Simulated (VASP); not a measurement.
# MoS2 in VASP: a series of runs, part 2 of 2

VASP 6.6.1. Earlier steps stand in the parts before.

## 6. Single point, PBE

This run uses another cell than the first one.

File INCAR:

```
SYSTEM = MoS2
ALGO = Normal ; DIPOL = 0.5 0.5 0.294
EDIFF = 1E-6 ; ENCUT = 400
GGA = PE ; GGA_COMPAT = .False.
IDIPOL = 3 ; ISIF = 2
ISMEAR = -1 ; LASPH = .True.
LCHARG = .False. ; LDIPOL = .True.
LREAL = .False. ; LWAVE = .False.
NBANDS = 20 ; NELM = 120
NELMDL = -8 ; PREC = Accurate
SIGMA = 0.02
```

File KPOINTS:

```
k-points
0
Gamma
  12 12 1
  0 0 0
```

File POSCAR:

```
MoS2
1.0
    3.1838699128      0.0000000000      0.0000000000
   -1.5919349564      2.7573122269      0.0000000000
    0.0000000000      0.0000000000     30.5725179208
Mo S
1 2
Direct
    0.3333333333      0.6666666667      0.2943820337
    0.6666666667      0.3333333333      0.3451609465
    0.6666666667      0.3333333333      0.2436031209
```

Potentials or basis: VASP PAW PBE potentials, release 64 (Mo_sv, S).

On the command line:

```sh
$ cat potpaw_PBE.64/Mo_sv/POTCAR potpaw_PBE.64/S/POTCAR > POTCAR
$ mpirun -np 1 vasp_std > vasp.out
```

OUTCAR:

```text
SYSTEM = MoS2
   EDIFF = 1E-6
   ENCUT = 400
   GGA = PE
   ISIF = 2
   ISMEAR = -1
   LASPH = .True.
   LREAL = .False.
   NELM = 120
   NELMDL = -8
   PREC = Accurate

 ion  position               nearest neighbor table
   1  0.333  0.667  0.294-   2 2.41   3 2.41   2 2.41   3 2.41   2 2.41   3 2.41
   2  0.667  0.333  0.345-   1 2.41   1 2.41   1 2.41
   3  0.667  0.333  0.244-   1 2.41   1 2.41   1 2.41

  LATTYP: Found a hexagonal cell.
 ALAT       =     3.1838699128
 C/A-ratio  =     9.6023137748

  Lattice vectors:

 A1 = (   3.1838699128,   0.0000000000,   0.0000000000)
 A2 = (  -1.5919349564,   2.7573122269,   0.0000000000)
 A3 = (   0.0000000000,   0.0000000000,  30.5725179208)

Analysis of symmetry for initial positions (statically):
=====================================================================
 Subroutine PRICEL returns:
 Original cell was already a primitive cell.

 Routine SETGRP: Setting up the symmetry group for a
 hexagonal supercell.

 Subroutine GETGRP returns: Found 12 space group operations
 (whereof  6 operations were pure point group operations)
[... 169 lines left out ...]
 cond. band min:      -1.7396358478   @ k =   0.3333   0.3333   0.0000
 fundamental gap:      1.6072365684
 Fermi energy:        -2.8602781036

 k-point     1 :       0.0000    0.0000    0.0000
  band No.  band energies     occupation
      1     -64.2372      2.00000
      2     -38.3819      2.00000
      3     -38.1807      2.00000
      4     -38.1807      2.00000
      5     -17.4796      2.00000
      6     -16.1457      2.00000
[... 426 lines left out ...]
     19       4.2784      0.00000
     20       6.2469      0.00000

------------------------ aborting loop because EDIFF is reached ----------------------------------------

 vacuum level on the upper side and lower side of the slab       (xc-potential included)        -0.007        -0.007

  FORCE on cell =-STRESS in cart. coord.  units (eV):
  Direction    XX          YY          ZZ          XY          YZ          ZX
  --------------------------------------------------------------------------------------
  -------------------------------------------------------------------------------------
  Total        0.1032708      0.1032708      0.4627991      0.0000000      0.0000000      0.0000000
  in kB        0.6164754      0.6164754      2.7626801      0.0000000      0.0000000      0.0000000
  external PRESSURE =       1.3318769 kB  Pullay stress =       0.0000000 kB

 VOLUME and BASIS-vectors are now :
 -----------------------------------------------------------------------------
  energy-cutoff  :      400.00
  volume of cell :      268.39
      direct lattice vectors                 reciprocal lattice vectors
     3.183869913  0.000000000  0.000000000     0.314083184  0.181336011  0.000000000
    -1.591934956  2.757312227  0.000000000     0.000000000  0.362672022  0.000000000
     0.000000000  0.000000000 30.572517921     0.000000000  0.000000000  0.032709115

 POSITION                                       TOTAL-FORCE (eV/Angst)
 -----------------------------------------------------------------------------------
     -0.00000      1.83821      9.00000        -0.000000      0.000000     -0.000000
      1.59193      0.91910     10.55244         0.000000     -0.000000      0.189049
      1.59193      0.91910      7.44756         0.000000     -0.000000     -0.189049
 -----------------------------------------------------------------------------------
    total drift:                                0.000000     -0.000000      0.000141

  FREE ENERGIE OF THE ION-ELECTRON SYSTEM (eV)
  ---------------------------------------------------
  free  energy   TOTEN  =       -21.8475249705 eV

  energy  without entropy=      -21.8475249705  energy(sigma->0) =      -21.84752497

 vacuum level on the upper side and lower side of the slab         2.539         2.539
```

stdout:

```text
POSCAR found type information on POSCAR MoS
 POSCAR found :  2 types and       3 ions
 scaLAPACK will be used
 LDA part: xc-table for (Slater+PW92), standard interpolation
 POSCAR, INCAR and KPOINTS ok, starting setup
 FFT: planning ... GRIDC
 FFT: planning ... GRID_SOFT
 FFT: planning ... GRID
 WAVECAR not read
 entering main loop
```

Wall time 70 s (1 thread of Intel Xeon 8481C, shared host); peak memory 0.33 GiB.

What came out:

```
Free energy            : -21.8475 eV
Largest force          : 0.189 eV/Å
Band gap on the k mesh : 1.61 eV (least direct gap 1.66 eV)
```

Forces on the atoms (eV/Å):
```
Mo   0.000  0.000  0.000
S    0.000  0.000  0.189
S    0.000  0.000 -0.189
```

Levels at points of the mesh, in eV from the valence-band top:
```csv
k point,band 9,band 10,band 11,band 12,band 13,band 14,band 15,band 16,band 17,band 18
"(0.00, 0.00, 0.00)",-2.69,-1.78,-1.57,-1.57,0.00,2.73,2.73,3.01,3.01,5.38
"(0.50, 0.00, 0.00)",-4.12,-3.23,-1.88,-1.04,-0.66,2.20,2.73,3.87,4.32,6.15
```

## 7. Overview

```tsv
cell	gap on the mesh (eV)	largest force (eV/Å)
a = 3.120, b = 3.120, c = 30.573 Å, angles 90.0, 90.0, 120.0°, 3 atoms, atomic positions A	1.89	0.21
a = 3.057, b = 3.057, c = 30.573 Å, angles 90.0, 90.0, 120.0°, 3 atoms, atomic positions B	1.77	0.23
a = 3.248, b = 3.248, c = 30.573 Å, angles 90.0, 90.0, 120.0°, 3 atoms, atomic positions C	1.16	0.17
a = 3.216, b = 3.216, c = 30.573 Å, angles 90.0, 90.0, 120.0°, 3 atoms, atomic positions D	1.37	0.18
a = 3.184, b = 3.184, c = 30.573 Å, angles 90.0, 90.0, 120.0°, 3 atoms, atomic positions E	1.61	0.19
```

Alike in all rows: task single point; level PBE; potentials or basis VASP PAW PBE potentials, release 64 (Mo_sv, S); no spin polarisation; k mesh 12 × 12 × 1; cutoff (eV) 400; smearing fermi-dirac 0.02 eV.

Total energies depend on the potentials used, so only differences within one code and one set of settings carry meaning.
